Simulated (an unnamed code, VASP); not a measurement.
# One calculation of BeRe2, two programs

```
Be Re
1.0
     4.92987    0.00000    0.00000
     0.00000    4.92987    0.00000
     0.00000    0.00000    3.17533
Be Re
2 4
Direct
  0.00000 0.00000 0.00000
  0.50000 0.50000 0.50000
  0.30600 0.30600 0.00000
  0.19400 0.80600 0.50000
  0.69400 0.69400 0.00000
  0.80600 0.19400 0.50000
```

Alike in both runs: task relaxation of cell and atoms; functional PBE; k mesh 4 × 4 × 6; occupations gaussian, width 0.1 eV; no spin polarisation.

|  | VASP | unnamed code |
| --- | --- | --- |
| version | VASP 6.6.1 | unnamed code |
| potentials or method | VASP PAW PBE potentials, release 64 (Be, Re) | scalar-relativistic, plane waves, PAW |
| plane-wave cutoff (eV) | 600 | 420 |
| valence electrons in the cell | 32 | 64 |

```csv
,VASP,unnamed code,unnamed code less VASP
"gap on the k mesh at the Fermi level, each at its own relaxed structure (eV)",none,none,-
relaxed volume (Å³/atom),13.34,13.33,-0.009
relaxed length of the cell vector where the two differ most in proportion (Å),2.986,2.984,-0.0014
```

A gap of «none» marks a metal or a gap that the smearing closes. VASP's potentials hold 32 valence electrons a cell and the unnamed code's 64, so a difference there can come from the potentials and not from the codes.

Spin-orbit coupling is off throughout.

Run times:

|  | VASP | unnamed code |
| --- | --- | --- |
| wall time | not given | 23 s |
| run on | 1 core | 1 thread |
| processor | Intel Xeon Platinum 8488C (Sapphire Rapids) | Arm Neoverse V1 |
| launch command | `mpirun -np 1 vasp_std > vasp.out` | `dft run input.yaml --threads 1 --pin off --max-ram 2560MiB --backend cpu --events-out ev --progress --plain --runs-dir out` |

Each run was timed once on a host shared with other jobs, which can slow it. The unnamed code's time covers its whole relaxation, of 5 steps. The unnamed code was a development build.
